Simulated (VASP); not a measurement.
Here is a VASP 6.6.1 calculation.

INCAR

```
ALGO = Fast ; EDIFF = 1E-6
EDIFFG = -0.01 ; ENCUT = 600
GGA = PE ; IBRION = 2
ISIF = 3 ; ISMEAR = 0
LASPH = True ; LCHARG = False
LREAL = False ; LWAVE = False
NELM = 100 ; NSW = 100
PREC = Accurate ; SIGMA = 0.1
```

KPOINTS

```
k-points
0
Gamma
  24 24 24
```

File POSCAR:

```
Rh
1.0
   -2.3964995432      2.3964995432      1.3587835950
    2.3964995432     -2.3964995432      1.3587835950
    2.3964995432      2.3964995432     -1.3587835950
Rh
2
Direct
    0.0000000000      0.0000000000      0.0000000000
    0.7500000000      0.2500000000      0.5000000000
```

Potentials or basis: VASP PAW PBE potentials, release 64 (Rh_pv).

Run with:

```sh
$ cat potpaw_PBE.64/Rh_pv/POTCAR > POTCAR
$ mpirun -np 1 vasp_std > vasp.out
```

Q: What does it give for the band gap on the k mesh?

A: Zero (bands 15 and 16 overlap by 2.01 eV).

Q: Estimate the relaxed cell.

A: a = 3.648 Å, b = 3.648 Å, c = 3.648 Å, α = 98.01°, β = 98.01°, γ = 136.17°.

Q: Estimate the space group after relaxing (to 0.1 Å).

A: I4_1/amd (No. 141).

Step by step:
```
step  energy change (eV)  largest force (eV/Å)  pressure (GPa)  volume (Å³)
   1              0.0000                0.0000           -0.07        31.22
   2             -0.0002                0.0000            0.13        31.19
   3             -0.0002                0.0000            0.02        31.19
```

Time and hardware: the PBE cell relaxation behind this (2 atoms in its input) took 11 min on one MPI rank of AMD EPYC 9R45 (Zen 5). The host was shared with other jobs.
